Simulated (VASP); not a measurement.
# SiGe6 (P6/mmm) in VASP: single point with PBE

Aim: the single point of SiGe6 with PBE.

Everything below comes from runs of VASP 6.6.1. Logs are shortened: lines on timing, memory, paths and dates and some standing lists are left out, and cuts for length are marked.

**1. The cell of the first run**

Symmetry: P6/mmm, No. 191, hexagonal system. The conventional cell has a = 7.737 Å, b = 7.737 Å, c = 3.004 Å, α = 90.00°, β = 90.00°, γ = 120.00°. Si (site symmetry 6/mmm) has 12 Ge at 2.94 Å and 2 Si at 3.00 Å within 3.9 Å. Ge (site symmetry m2m) has 5 Ge at 2.52 to 3.00 Å and 2 Si at 2.94 Å within 3.3 Å.

The cell was generated, and may not be a known phase.

**2. Single point, PBE**

INCAR reads:

```
SYSTEM = SiGe6
  PREC = Accurate
  ENCUT = 500
  EDIFF = 1E-6
  ISMEAR = 0
  SIGMA = 0.2
  LREAL = .FALSE.
  LASPH = .TRUE.
  NELM = 120
  ALGO = Normal
  ISIF = 2
  LWAVE = .FALSE.
  LCHARG = .FALSE.
  GGA = PE
  NBANDS = 53
  GGA_COMPAT = .FALSE.
```

KPOINTS reads:

```
regular mesh
0
G
  4 4 4
  0 0 0
```

POSCAR reads:

```
SiGe6
1.0
    7.7373676126      0.0000000040      0.0000000000
   -3.8686838098      6.7007569090      0.0000000000
    0.0000000000      0.0000000000      3.0044261930
Si Ge
1 6
Direct
    0.0000000000      0.0000000000      0.5000000000
    0.3262618472      0.0000000000      0.0000000000
    0.0000000000      0.3262618472      0.0000000000
    0.6737381528      0.6737381528      0.0000000000
    0.6737381528      0.0000000000      0.0000000000
    0.0000000000      0.6737381528      0.0000000000
    0.3262618472      0.3262618472      0.0000000000
```

Potentials or basis: VASP PAW PBE potentials, release 64 (Si, Ge_d).

The run is started by

```console
cat potpaw_PBE.64/Si/POTCAR potpaw_PBE.64/Ge_d/POTCAR > POTCAR
mpirun -np 1 vasp_std > vasp.out
```

OUTCAR:

```text
SYSTEM = SiGe6
   PREC = Accurate
   ENCUT = 500
   EDIFF = 1E-6
   ISMEAR = 0
   LREAL = .FALSE.
   LASPH = .TRUE.
   NELM = 120
   ISIF = 2
   GGA = PE

 ion  position               nearest neighbor table
   1  0.000  0.000  0.500-   2 2.94   5 2.94   2 2.94   5 2.94   4 2.94   4 2.94   7 2.94   7 2.94
                             3 2.94   6 2.94   6 2.94   3 2.94
   2  0.326  0.000  0.000-   6 2.52   7 2.52   5 2.69   1 2.94   1 2.94
   3  0.000  0.326  0.000-   7 2.52   5 2.52   6 2.69   1 2.94   1 2.94
   4  0.674  0.674  0.000-   6 2.52   5 2.52   7 2.69   1 2.94   1 2.94
   5  0.674  0.000  0.000-   3 2.52   4 2.52   2 2.69   1 2.94   1 2.94
   6  0.000  0.674  0.000-   4 2.52   2 2.52   3 2.69   1 2.94   1 2.94
   7  0.326  0.326  0.000-   3 2.52   2 2.52   4 2.69   1 2.94   1 2.94

  LATTYP: Found a hexagonal cell.
 ALAT       =     7.7373676126
 C/A-ratio  =     0.3883008206

  Lattice vectors:

 A1 = (   7.7373676126,   0.0000000040,   0.0000000000)
 A2 = (  -3.8686838098,   6.7007569090,   0.0000000000)
 A3 = (   0.0000000000,   0.0000000000,   3.0044261930)

Analysis of symmetry for initial positions (statically):
=====================================================================
 Subroutine PRICEL returns:
 Original cell was already a primitive cell.

 Routine SETGRP: Setting up the symmetry group for a
 hexagonal supercell.

 Subroutine GETGRP returns: Found 24 space group operations
 (whereof 24 operations were pure point group operations)
 out of a pool of 24 trial point group operations.

The static configuration has the point symmetry D_6h.

Analysis of symmetry for dynamics (positions and initial velocities):
=====================================================================
 Subroutine PRICEL returns:
 Original cell was already a primitive cell.

 Routine SETGRP: Setting up the symmetry group for a
 hexagonal supercell.

 Subroutine GETGRP returns: Found 24 space group operations
 (whereof 24 operations were pure point group operations)
 out of a pool of 24 trial point group operations.

The dynamic configuration has the point symmetry D_6h.

 Subroutine INISYM returns: Found 24 space group operations
 (whereof 24 operations are pure point group operations),
 and found     1 'primitive' translations

----------------------------------------------------------------------------------------

                                     Primitive cell

  volume of cell :     155.7681

  direct lattice vectors                    reciprocal lattice vectors
     7.737367613  0.000000004  0.000000000     0.129242922  0.074618436  0.000000000
    -3.868683810  6.700756909  0.000000000    -0.000000000  0.149236872  0.000000000
     0.000000000  0.000000000  3.004426193     0.000000000  0.000000000  0.332842259

  length of vectors
     7.737367613  7.737367613  3.004426193     0.149236872  0.149236872  0.332842259

  position of ions in fractional coordinates (direct lattice)
     0.000000000  0.000000000  0.500000000
     0.326261847  0.000000000  0.000000000
     0.000000000  0.326261847  0.000000000
     0.673738153  0.673738153  0.000000000
     0.673738153  0.000000000  0.000000000
     0.000000000  0.673738153  0.000000000
     0.326261847  0.326261847  0.000000000

  ion indices of the primitive-cell ions
   primitive index   ion index
                 1           1
                 2           2
                 3           3
                 4           4
                 5           5
                 6           6
                 7           7

----------------------------------------------------------------------------------------

 KPOINTS: regular mesh

Automatic generation of k-mesh.
 Grid dimensions read from file:
 generate k-points for:    4    4    4

 Generating k-lattice:

  Cartesian coordinates                     Fractional coordinates (reciprocal lattice)
     0.032310731  0.018654609  0.000000000     0.250000000  0.000000000  0.000000000
    -0.000000000  0.037309218  0.000000000     0.000000000  0.250000000  0.000000000
     0.000000000  0.000000000  0.083210565     0.000000000  0.000000000  0.250000000

  Length of vectors
     0.037309218  0.037309218  0.083210565

  Shift w.r.t. Gamma in fractional coordinates (k-lattice)
     0.000000000  0.000000000  0.000000000

 Subroutine IBZKPT returns following result:
 ===========================================

 Found     12 irreducible k-points:

 Following reciprocal coordinates:
            Coordinates               Weight
  0.000000  0.000000  0.000000      1.000000
  0.250000  0.000000  0.000000      6.000000
  0.500000  0.000000  0.000000      3.000000
  0.250000  0.250000  0.000000      6.000000
  0.000000  0.000000  0.250000      2.000000
  0.250000  0.000000  0.250000     12.000000
  0.500000  0.000000  0.250000      6.000000
  0.250000  0.250000  0.250000     12.000000
  0.000000  0.000000  0.500000      1.000000
  0.250000  0.000000  0.500000      6.000000
  0.500000  0.000000  0.500000      3.000000
  0.250000  0.250000  0.500000      6.000000
   k-points           NKPTS =     12   k-points in BZ     NKDIM =     12   number of bands    NBANDS=     53
   number of dos      NEDOS =    301   number of ions     NIONS =      7
   total plane-waves  NPLWV =  75264
   dimension x,y,z NGX =    56 NGY =   56 NGZ =   24
   dimension x,y,z NGXF=   112 NGYF=  112 NGZF=   48
   ions per type =               1   6
   NGX,Y,Z   is equivalent  to a cutoff of  12.03, 12.03, 13.28 a.u.
   NGXF,Y,Z  is equivalent  to a cutoff of  24.06, 24.06, 26.56 a.u.
 SYSTEM =  SiGe6
   PREC   = accura    normal or accurate (medium, high low for compatibility)
   ISTART =      0    job   : 0-new  1-cont  2-samecut
   ICHARG =      2    charge: 1-file 2-atom 10-const
   ISPIN  =      1    spin polarized calculation?
   LNONCOLLINEAR =      F non collinear calculations
   LSORBIT =      F    spin-orbit coupling
   LASPH  =      T    aspherical Exc in radial PAW
   ENCUT  =  500.0 eV  36.75 Ry    6.06 a.u.  14.11 14.11  5.48*2*pi/ulx,y,z
   NELM   =    120;   NELMIN=  2; NELMDL= -5     # of ELM steps
   EDIFF  = 0.1E-05   stopping-criterion for ELM
   LREAL  =      F    real-space projection
   EDIFFG = 0.1E-04   stopping-criterion for IOM
   NSW    =      0    number of steps for IOM
   IBRION =     -1    ionic relax: 0-MD 1-quasi-New 2-CG
   NFREE  =      0    steps in history (QN), initial steepest desc. (CG)
   ISIF   =      2    stress and relaxation
   ISYM   =      2    0-nonsym 1-usesym 2-fastsym
   POTIM  = 0.5000    time-step for ionic-motion
   TEBEG  =    0.0;   TEEND  =   0.0 temperature during run
   PSTRESS=    0.0 pullay stress
   NELECT =      88.0000    total number of electrons
   NUPDOWN=      -1.0000    fix difference up-down
   EMIN   =  10.00;   EMAX   =-10.00  energy-range for DOS
   EFERMI =   0.00;   METHOD = LEGACY
   ISMEAR =     0;   SIGMA  =   0.20  broadening in eV -4-tet -1-fermi 0-gaus
   EFERMI_NEDOS =   21; number of points for ismear=-14 and -15
   IALGO  =     38    algorithm
   IMIX   =      4    mixing-type and parameters
     AMIX     =   0.40;   BMIX     =  1.00
     AMIX_MAG =   1.60;   BMIX_MAG =  1.00
  volume/ion in A,a.u.               =      22.25       150.17
  Fermi-wavevector in a.u.,A,eV,Ry     =   1.353348  2.557457 24.919764  1.831551
  Thomas-Fermi vector in A             =   2.480611
   LORBIT       =      0    0 simple, 1 ext, 2 COOP (PROOUT), +10 PAW based schemes
   GGA     = PE    functional components
   LHFCALC =     F    Hartree Fock is set to
   AEXX    =    0.0000 exact exchange contribution
   IVDW    =     0    specifies the selected vdW correction
   LEPSILON=     F    determine dielectric tensor
   LRPA    =     F    only Hartree local field effects (RPA)
 non-spin polarized calculation
 Gauss-broadening in eV      SIGMA  =   0.20
  energy-cutoff  :      500.00
  volume of cell :      155.77
 maximum number of plane-waves:      3990
   NGX = 29   NGY = 29   NGZ = 11

 number of electron      87.9999990 magnetization

 Free energy of the ion-electron system (eV)
  ---------------------------------------------------
  ext. energy  EPLUGINS =         0.00000000
  ---------------------------------------------------
  free energy    TOTEN  =       -29.75621309 eV

  energy without entropy =      -29.69324031  energy(sigma->0) =      -29.72472670

 E-fermi :   4.9497     XC(G=0):  -9.9760

 val. band max:        4.9415944103   @ k =   0.2500   0.2500   0.2500
 cond. band min:       5.0182146800   @ k =   0.2500   0.2500   0.2500
 fundamental gap:      0.0766202697
 Fermi energy:         4.9497390312

 k-point     1 :       0.0000    0.0000    0.0000
  band No.  band energies     occupation
      1     -19.7030      2.00000
      2     -19.6888      2.00000
      3     -19.6716      2.00000
      4     -19.6571      2.00000
      5     -19.6571      2.00000
      6     -19.6563      2.00000
[... 45 lines left out ...]
     52      10.6883      0.00000
     53      11.2117      0.00000

 k-point     2 :       0.2500    0.0000    0.0000
  band No.  band energies     occupation
      1     -19.6961      2.00000
      2     -19.6832      2.00000
      3     -19.6705      2.00000
      4     -19.6618      2.00000
      5     -19.6570      2.00000
      6     -19.6557      2.00000
[... 45 lines left out ...]
     52      11.1768      0.00000
     53      11.2288      0.00000

 k-point     3 :       0.5000    0.0000    0.0000
  band No.  band energies     occupation
      1     -19.6809      2.00000
      2     -19.6794      2.00000
      3     -19.6770      2.00000
      4     -19.6646      2.00000
      5     -19.6552      2.00000
      6     -19.6545      2.00000
[... 45 lines left out ...]
     52      10.6904      0.00000
     53      11.2619      0.00000
[... 393 lines left out ...]
 k-point    11 :       0.5000    0.0000    0.5000
  band No.  band energies     occupation
      1     -19.6752      2.00000
      2     -19.6632      2.00000
      3     -19.6544      2.00000
      4     -19.6429      2.00000
      5     -19.6407      2.00000
      6     -19.6190      2.00000
[... 45 lines left out ...]
     52       7.8323      0.00000
     53       9.4894      0.00000

 k-point    12 :       0.2500    0.2500    0.5000
  band No.  band energies     occupation
      1     -19.6774      2.00000
      2     -19.6585      2.00000
      3     -19.6540      2.00000
      4     -19.6483      2.00000
      5     -19.6322      2.00000
      6     -19.6265      2.00000
[... 45 lines left out ...]
     52       8.6145      0.00000
     53       9.6862      0.00000

------------------------ aborting loop because EDIFF is reached ----------------------------------------

  FORCE on cell =-STRESS in cart. coord.  units (eV):
  Direction    XX          YY          ZZ          XY          YZ          ZX
  --------------------------------------------------------------------------------------
  -------------------------------------------------------------------------------------
  Total        0.3498512      0.3498512      0.0788027     -0.0000000     -0.0000000      0.0000000
  in kB        3.5984488      3.5984488      0.8105378     -0.0000000     -0.0000000      0.0000000
  external PRESSURE =       2.6691451 kB  Pullay stress =       0.0000000 kB

 VOLUME and BASIS-vectors are now :
 -----------------------------------------------------------------------------
  energy-cutoff  :      500.00
  volume of cell :      155.77
      direct lattice vectors                 reciprocal lattice vectors
     7.737367613  0.000000004  0.000000000     0.129242922  0.074618436  0.000000000
    -3.868683810  6.700756909  0.000000000    -0.000000000  0.149236872  0.000000000
     0.000000000  0.000000000  3.004426193     0.000000000  0.000000000  0.332842259

 POSITION                                       TOTAL-FORCE (eV/Angst)
 -----------------------------------------------------------------------------------
      0.00000      0.00000      1.50221        -0.000000     -0.000000      0.000000
      2.52441      0.00000      0.00000         0.000239      0.000000     -0.000000
     -1.26220      2.18620      0.00000        -0.000120      0.000207      0.000000
      2.60648      4.51456      0.00000        -0.000120     -0.000207      0.000000
      5.21296      0.00000      0.00000        -0.000239     -0.000000      0.000000
     -2.60648      4.51456      0.00000         0.000120     -0.000207      0.000000
      1.26220      2.18620      0.00000         0.000120      0.000207      0.000000
 -----------------------------------------------------------------------------------
    total drift:                               -0.000000      0.000000     -0.000000

  FREE ENERGIE OF THE ION-ELECTRON SYSTEM (eV)
  ---------------------------------------------------
  free  energy   TOTEN  =       -29.7562130905 eV

  energy  without entropy=      -29.6932403113  energy(sigma->0) =      -29.72472670
```

Run time: 89 s. Hardware: 1 thread of Intel Xeon 8481C, shared host; peak memory 0.29 GiB.

What came out:

| Item | Value |
| --- | --- |
| Free energy | -29.7562 eV |
| Pressure | 0.3 GPa |
| Band gap on the k mesh | zero (bands 44 and 45 overlap by 3.31 eV) |

Stress tensor (GPa, compression positive):
```
0.36 0.00 0.00
0.00 0.36 0.00
0.00 0.00 0.08
```

Caveat: the k points lie up to 0.52 Å⁻¹ apart, too coarse for converged energies and pressures of a metal.

The gap in the log of VASP goes by the Fermi energy; the results here count the filled bands.